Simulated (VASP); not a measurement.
# Si (P6_3/mmc) in VASP: further runs

Si is run at these levels: LDA; tasks: single point.

Program: VASP 6.6.1. These are calculated values, not measurements. Logs are shortened: lines on timing, memory, paths and dates and some standing lists are left out, and cuts for length are marked.

## (1) The cell of the first run

It takes space group P6_3/mmc (No. 194, hexagonal). The conventional cell has a = 2.246 Å, b = 2.246 Å, c = 3.825 Å, α = 90.00°, β = 90.00°, γ = 120.00°. Si (site symmetry -6m2) has 12 Si at 2.25 to 2.31 Å within 3.0 Å.

This isn't the form of Si at room conditions, which is diamond.

## (2) Single point, LDA

INCAR

```
SYSTEM = Si
ALGO = Normal ; EDIFF = 1E-6
ENCUT = 500 ; GGA_COMPAT = .FALSE.
ISIF = 2 ; ISMEAR = 0
LASPH = .TRUE. ; LCHARG = .FALSE.
LREAL = .FALSE. ; LWAVE = .FALSE.
NBANDS = 11 ; NELM = 120
PREC = Accurate ; SIGMA = 0.1
```

KPOINTS

```
k-points
0
G
  21 21 10
  0 0 0
```

POSCAR

```
Si
1.0
    2.2462194442      0.0000000000      0.0000000000
   -1.1231097221      1.9452831011      0.0000000000
    0.0000000000      0.0000000000      3.8251304355
Si
2
Direct
    0.3333333333      0.6666666667      0.2500000000
    0.6666666667      0.3333333333      0.7500000000
```

Potentials or basis: VASP PAW LDA potentials, release 64 (Si).

Launch:

```sh
> cat potpaw_LDA.64/Si/POTCAR > POTCAR
> mpirun -np 1 vasp_std > vasp.out
```

OUTCAR:

```text
SYSTEM = Si
   EDIFF = 1E-6
   ENCUT = 500
   ISIF = 2
   ISMEAR = 0
   LASPH = .TRUE.
   LREAL = .FALSE.
   NELM = 120
   PREC = Accurate

 ion  position               nearest neighbor table
   1  0.333  0.667  0.250-   2 2.31   2 2.31   2 2.31   2 2.31   2 2.31   2 2.31
   2  0.667  0.333  0.750-   1 2.31   1 2.31   1 2.31   1 2.31   1 2.31   1 2.31

  LATTYP: Found a hexagonal cell.
 ALAT       =     2.2462194442
 C/A-ratio  =     1.7029192964

  Lattice vectors:

 A1 = (   2.2462194442,   0.0000000000,   0.0000000000)
 A2 = (  -1.1231097221,   1.9452831011,   0.0000000000)
 A3 = (   0.0000000000,   0.0000000000,   3.8251304355)

Analysis of symmetry for initial positions (statically):
=====================================================================
 Subroutine PRICEL returns:
 Original cell was already a primitive cell.

 Routine SETGRP: Setting up the symmetry group for a
 hexagonal supercell.

 Subroutine GETGRP returns: Found 24 space group operations
 (whereof 12 operations were pure point group operations)
 out of a pool of 24 trial point group operations.

The static configuration has the point symmetry D_3d.
 The point group associated with its full space group is D_6h.

Analysis of symmetry for dynamics (positions and initial velocities):
=====================================================================
 Subroutine PRICEL returns:
 Original cell was already a primitive cell.

 Routine SETGRP: Setting up the symmetry group for a
 hexagonal supercell.

 Subroutine GETGRP returns: Found 24 space group operations
 (whereof 12 operations were pure point group operations)
 out of a pool of 24 trial point group operations.

The dynamic configuration has the point symmetry D_3d.
 The point group associated with its full space group is D_6h.

 Subroutine INISYM returns: Found 24 space group operations
 (whereof 12 operations are pure point group operations),
 and found     1 'primitive' translations

----------------------------------------------------------------------------------------

                                     Primitive cell

  volume of cell :      16.7140

  direct lattice vectors                    reciprocal lattice vectors
     2.246219444  0.000000000  0.000000000     0.445192478  0.257031997  0.000000000
    -1.123109722  1.945283101  0.000000000     0.000000000  0.514063994  0.000000000
     0.000000000  0.000000000  3.825130436     0.000000000  0.000000000  0.261428994

  length of vectors
     2.246219444  2.246219444  3.825130436     0.514063994  0.514063994  0.261428994

  position of ions in fractional coordinates (direct lattice)
     0.333333333  0.666666667  0.250000000
     0.666666667  0.333333333  0.750000000

  ion indices of the primitive-cell ions
   primitive index   ion index
                 1           1
                 2           2

----------------------------------------------------------------------------------------

 KPOINTS: k-points

Automatic generation of k-mesh.
 Grid dimensions read from file:
 generate k-points for:   21   21   10

 Generating k-lattice:

  Cartesian coordinates                     Fractional coordinates (reciprocal lattice)
     0.021199642  0.012239619  0.000000000     0.047619048  0.000000000  0.000000000
     0.000000000  0.024479238  0.000000000     0.000000000  0.047619048  0.000000000
     0.000000000  0.000000000  0.026142899     0.000000000  0.000000000  0.100000000

  Length of vectors
     0.024479238  0.024479238  0.026142899

  Shift w.r.t. Gamma in fractional coordinates (k-lattice)
     0.000000000  0.000000000  0.000000000

 Subroutine IBZKPT returns following result:
 ===========================================

 Found    288 irreducible k-points:

 Following reciprocal coordinates:
            Coordinates               Weight
  0.000000  0.000000  0.000000      1.000000
  0.047619 -0.000000  0.000000      6.000000
  0.095238  0.000000  0.000000      6.000000
  0.142857 -0.000000  0.000000      6.000000
  0.190476  0.000000  0.000000      6.000000
  0.238095  0.000000  0.000000      6.000000
[... 16 lines left out ...]
  0.142857  0.095238  0.000000     12.000000
  0.190476  0.095238  0.000000     12.000000
 [... further k-points ...]
   k-points           NKPTS =    288   k-points in BZ     NKDIM =    288   number of bands    NBANDS=     11
   number of dos      NEDOS =    301   number of ions     NIONS =      2
   total plane-waves  NPLWV =   7168
   dimension x,y,z NGX =    16 NGY =   16 NGZ =   28
   dimension x,y,z NGXF=    32 NGYF=   32 NGZF=   56
   ions per type =               2
   NGX,Y,Z   is equivalent  to a cutoff of  11.84, 11.84, 12.17 a.u.
   NGXF,Y,Z  is equivalent  to a cutoff of  23.68, 23.68, 24.34 a.u.
 SYSTEM =  Si
   PREC   = accura    normal or accurate (medium, high low for compatibility)
   ISTART =      0    job   : 0-new  1-cont  2-samecut
   ICHARG =      2    charge: 1-file 2-atom 10-const
   ISPIN  =      1    spin polarized calculation?
   LNONCOLLINEAR =      F non collinear calculations
   LSORBIT =      F    spin-orbit coupling
   LASPH  =      T    aspherical Exc in radial PAW
   ENCUT  =  500.0 eV  36.75 Ry    6.06 a.u.   4.10  4.10  6.97*2*pi/ulx,y,z
   NELM   =    120;   NELMIN=  2; NELMDL= -5     # of ELM steps
   EDIFF  = 0.1E-05   stopping-criterion for ELM
   LREAL  =      F    real-space projection
   EDIFFG = 0.1E-04   stopping-criterion for IOM
   NSW    =      0    number of steps for IOM
   IBRION =     -1    ionic relax: 0-MD 1-quasi-New 2-CG
   NFREE  =      0    steps in history (QN), initial steepest desc. (CG)
   ISIF   =      2    stress and relaxation
   ISYM   =      2    0-nonsym 1-usesym 2-fastsym
   POTIM  = 0.5000    time-step for ionic-motion
   TEBEG  =    0.0;   TEEND  =   0.0 temperature during run
   PSTRESS=    0.0 pullay stress
   NELECT =       8.0000    total number of electrons
   NUPDOWN=      -1.0000    fix difference up-down
   EMIN   =  10.00;   EMAX   =-10.00  energy-range for DOS
   EFERMI =   0.00;   METHOD = LEGACY
   ISMEAR =     0;   SIGMA  =   0.10  broadening in eV -4-tet -1-fermi 0-gaus
   EFERMI_NEDOS =   21; number of points for ismear=-14 and -15
   IALGO  =     38    algorithm
   IMIX   =      4    mixing-type and parameters
     AMIX     =   0.40;   BMIX     =  1.00
     AMIX_MAG =   1.60;   BMIX_MAG =  1.00
  volume/ion in A,a.u.               =       8.36        56.40
  Fermi-wavevector in a.u.,A,eV,Ry     =   1.280593  2.419970 22.312440  1.639918
  Thomas-Fermi vector in A             =   2.413012
   LORBIT       =      0    0 simple, 1 ext, 2 COOP (PROOUT), +10 PAW based schemes
   GGA     = CA    functional components
   LHFCALC =     F    Hartree Fock is set to
   AEXX    =    0.0000 exact exchange contribution
   IVDW    =     0    specifies the selected vdW correction
   LEPSILON=     F    determine dielectric tensor
   LRPA    =     F    only Hartree local field effects (RPA)
 non-spin polarized calculation
 Gauss-broadening in eV      SIGMA  =   0.10
  energy-cutoff  :      500.00
  volume of cell :       16.71
 maximum number of plane-waves:       438
   NGX =  9   NGY =  9   NGZ = 13

 number of electron       8.0000000 magnetization

 Free energy of the ion-electron system (eV)
  ---------------------------------------------------
  ext. energy  EPLUGINS =         0.00000000
  ---------------------------------------------------
  free energy    TOTEN  =        -7.86354805 eV

  energy without entropy =       -7.86074829  energy(sigma->0) =       -7.86214817

 E-fermi :  18.9725     XC(G=0): -13.6218

 val. band max:       18.9563510013   @ k =   0.2381   0.2381   0.3000
 cond. band min:      18.9751442282   @ k =   0.1905   0.1905   0.4000
 fundamental gap:      0.0187932269
 Fermi energy:        18.9725071392

 k-point     1 :       0.0000    0.0000    0.0000
  band No.  band energies     occupation
      1      -1.2012      2.00000
      2       7.8642      2.00000
      3       8.8285      2.00000
      4      31.7657      0.00000
      5      32.2593      0.00000
      6      32.2593      0.00000
      7      32.9220      0.00000
      8      32.9220      0.00000
      9      36.5398      0.00000
     10      38.5263      0.00000
     11      39.4532      0.00000

 k-point     2 :       0.0476   -0.0000    0.0000
  band No.  band energies     occupation
      1      -1.1151      2.00000
      2       7.9429      2.00000
      3       8.9092      2.00000
      4      30.2077      0.00000
      5      31.2642      0.00000
      6      31.9733      0.00000
      7      33.3325      0.00000
      8      33.9775      0.00000
      9      36.5989      0.00000
     10      38.3094      0.00000
     11      38.9572      0.00000

 k-point     3 :       0.0952    0.0000    0.0000
  band No.  band energies     occupation
      1      -0.8568      2.00000
      2       8.1791      2.00000
      3       9.1497      2.00000
      4      27.6828      0.00000
      5      30.1057      0.00000
      6      31.2501      0.00000
      7      33.2036      0.00000
      8      35.2073      0.00000
      9      35.9775      0.00000
     10      36.7847      0.00000
     11      37.6808      0.00000
[... 267 lines left out ...]
 k-point    23 :       0.1429    0.0952    0.0000
  band No.  band energies     occupation
      1       0.4261      2.00000
      2       9.3614      2.00000
      3      10.3169      2.00000
      4      22.5398      0.00000
      5      24.3784      0.00000
      6      30.7501      0.00000
      7      31.0121      0.00000
      8      32.7111      0.00000
      9      33.0358      0.00000
     10      33.7542      0.00000
     11      36.8668      0.00000

 k-point    24 :       0.1905    0.0952    0.0000
  band No.  band energies     occupation
      1       1.1894      2.00000
      2      10.0720      2.00000
      3      10.9786      2.00000
      4      20.1471      0.00000
      5      23.3224      0.00000
      6      28.3403      0.00000
      7      29.1812      0.00000
      8      31.9382      0.00000
      9      32.3374      0.00000
     10      33.5078      0.00000
     11      37.2359      0.00000

 [... further k-points ...]

------------------------ aborting loop because EDIFF is reached ----------------------------------------

  FORCE on cell =-STRESS in cart. coord.  units (eV):
  Direction    XX          YY          ZZ          XY          YZ          ZX
  --------------------------------------------------------------------------------------
  -------------------------------------------------------------------------------------
  Total       15.6736960     15.6736960     15.6881719      0.0000000      0.0000000      0.0000000
  in kB     1502.4525191   1502.4525190   1503.8401494      0.0000000      0.0000000      0.0000000
  external PRESSURE =    1502.9150625 kB  Pullay stress =       0.0000000 kB

 VOLUME and BASIS-vectors are now :
 -----------------------------------------------------------------------------
  energy-cutoff  :      500.00
  volume of cell :       16.71
      direct lattice vectors                 reciprocal lattice vectors
     2.246219444  0.000000000  0.000000000     0.445192478  0.257031997  0.000000000
    -1.123109722  1.945283101  0.000000000     0.000000000  0.514063994  0.000000000
     0.000000000  0.000000000  3.825130436     0.000000000  0.000000000  0.261428994

 POSITION                                       TOTAL-FORCE (eV/Angst)
 -----------------------------------------------------------------------------------
     -0.00000      1.29686      0.95628         0.000000     -0.000000      0.000000
      1.12311      0.64843      2.86885        -0.000000      0.000000      0.000000
 -----------------------------------------------------------------------------------
    total drift:                                0.000000     -0.000000     -0.000000

  FREE ENERGIE OF THE ION-ELECTRON SYSTEM (eV)
  ---------------------------------------------------
  free  energy   TOTEN  =        -7.8635480536 eV

  energy  without entropy=       -7.8607482854  energy(sigma->0) =       -7.86214817
```

It took 20 s on 1 thread of Intel Xeon 8481C, shared host; peak memory 0.14 GiB.

Results:

| Property | Result |
| --- | --- |
| Free energy | -7.8635 eV |
| Pressure | 150.3 GPa |
| Band gap on the k mesh | zero (bands 4 and 5 overlap by 16.22 eV) |

Levels at points of the mesh, in eV from the Fermi level:
```csv
k point,band 2,band 3,band 4,band 5,band 6,band 7
"(0.00, 0.00, 0.00)",-11.11,-10.14,12.79,13.29,13.29,13.95
"(0.00, 0.00, 0.50)",-17.74,0.61,0.61,14.28,14.28,14.28
```

Caveat: the cell stands under pressure.

## (3) Single point, LDA

This run uses another cell than the first one, of 9.71 Å³/atom.

INCAR

```
ALGO     = Normal         # electronic algorithm
EDIFF    = 1E-6           # SCF threshold, eV
ENCUT    = 500            # plane-wave cutoff, eV
GGA_COMPAT= F            
ISIF     = 2              # what is computed and relaxed
ISMEAR   = 0              # smearing method
LASPH    = T              # aspherical terms in the spheres
LCHARG   = F              # write CHGCAR
LREAL    = F              # projectors in reciprocal space
LWAVE    = F              # write WAVECAR
NBANDS   = 11             # bands
NELM     = 120            # most SCF steps
PREC     = Accurate       # precision mode
SIGMA    = 0.1            # smearing width, eV
```

KPOINTS

```
k-points
0
Gamma
  21 21 10
```

POSCAR

```
Si
1.0
    2.3591664221      0.0000000000      0.0000000000
   -1.1795832110      2.0430980533      0.0000000000
    0.0000000000      0.0000000000      4.0291479223
Si
2
Direct
    0.3333333333      0.6666666667      0.2500000000
    0.6666666667      0.3333333333      0.7500000000
```

Potentials or basis: VASP PAW LDA potentials, release 64 (Si).

Launch:

```sh
> cat potpaw_LDA.64/Si/POTCAR > POTCAR
> mpirun -np 1 vasp_std > vasp.out
```

OUTCAR:

```text
EDIFF = 1E-6
   ENCUT = 500
   ISIF = 2
   ISMEAR = 0
   LASPH = T
   LREAL = F
   NELM = 120
   PREC = Accurate

 ion  position               nearest neighbor table
   1  0.333  0.667  0.250-   2 2.43   2 2.43   2 2.43   2 2.43   2 2.43   2 2.43
   2  0.667  0.333  0.750-   1 2.43   1 2.43   1 2.43   1 2.43   1 2.43   1 2.43

  LATTYP: Found a hexagonal cell.
 ALAT       =     2.3591664221
 C/A-ratio  =     1.7078693070

  Lattice vectors:

[... 525 lines left out ...]

------------------------ aborting loop because EDIFF is reached ----------------------------------------

  FORCE on cell =-STRESS in cart. coord.  units (eV):
  Direction    XX          YY          ZZ          XY          YZ          ZX
  --------------------------------------------------------------------------------------
  -------------------------------------------------------------------------------------
  Total        9.1065943      9.1065943      9.1278987      0.0000000      0.0000000      0.0000000
  in kB      751.2864730    751.2864731    753.0440705      0.0000000      0.0000000      0.0000000
  external PRESSURE =     751.8723389 kB  Pullay stress =       0.0000000 kB

 VOLUME and BASIS-vectors are now :
 -----------------------------------------------------------------------------
  energy-cutoff  :      500.00
  volume of cell :       19.42
      direct lattice vectors                 reciprocal lattice vectors
     2.359166422  0.000000000  0.000000000     0.423878532  0.244726385  0.000000000
    -1.179583211  2.043098053  0.000000000     0.000000000  0.489452769  0.000000000
     0.000000000  0.000000000  4.029147922     0.000000000  0.000000000  0.248191434

 POSITION                                       TOTAL-FORCE (eV/Angst)
 -----------------------------------------------------------------------------------
     -0.00000      1.36207      1.00729        -0.000000     -0.000000      0.000000
      1.17958      0.68103      3.02186         0.000000      0.000000      0.000000
 -----------------------------------------------------------------------------------
    total drift:                                0.000000      0.000000     -0.000000

  FREE ENERGIE OF THE ION-ELECTRON SYSTEM (eV)
  ---------------------------------------------------
  free  energy   TOTEN  =        -9.7013425358 eV

  energy  without entropy=       -9.6989367504  energy(sigma->0) =       -9.70013964
```

OSZICAR:

```text
N       E                     dE             d eps       ncg     rms          rms(c)
DAV:   1     0.679940757405E+01    0.67994E+01   -0.36309E+03  6352   0.617E+02
DAV:   2    -0.942576279439E+01   -0.16225E+02   -0.15581E+02  8252   0.954E+01
DAV:   3    -0.980376706074E+01   -0.37800E+00   -0.37567E+00  8251   0.115E+01
DAV:   4    -0.980461589230E+01   -0.84883E-03   -0.84875E-03  7729   0.684E-01
DAV:   5    -0.980461777824E+01   -0.18859E-05   -0.18864E-05  8022   0.288E-02    0.835E+00
DAV:   6    -0.973948276532E+01    0.65135E-01   -0.75602E-03  7245   0.468E-01    0.468E+00
DAV:   7    -0.970175255134E+01    0.37730E-01   -0.14420E-02  6923   0.649E-01    0.225E-01
DAV:   8    -0.970134784166E+01    0.40471E-03   -0.21468E-04  8891   0.100E-01    0.437E-02
DAV:   9    -0.970134297210E+01    0.48696E-05   -0.32547E-06  7727   0.118E-02    0.452E-03
DAV:  10    -0.970134253583E+01    0.43627E-06   -0.59998E-07  5097   0.400E-03
   1 F= -.97013425E+01 E0= -.97001396E+01  d E =-.240579E-02
```

stdout:

```text
POSCAR found type information on POSCAR Si
 POSCAR found :  1 types and       2 ions
 scaLAPACK will be used
 LDA part: xc-table for (Slater(with rela. corr.)+CA(PZ))
 , standard interpolation
 POSCAR, INCAR and KPOINTS ok, starting setup
 FFT: planning ... GRIDC
 FFT: planning ... GRID_SOFT
 FFT: planning ... GRID
 WAVECAR not read
 entering main loop
```

It took 35 s on 1 thread of Intel Xeon 8481C, shared host; peak memory 0.15 GiB.

Results:

```yaml
Free_energy: -9.7013 eV
Pressure: 75.2 GPa
Band_gap_on_the_k_mesh: zero (bands 4 and 5 overlap by 15.71 eV)
```

Stress tensor (GPa, compression positive):
```
75.13  0.00  0.00
 0.00 75.13  0.00
 0.00  0.00 75.30
```

Caveat: the cell stands under pressure.
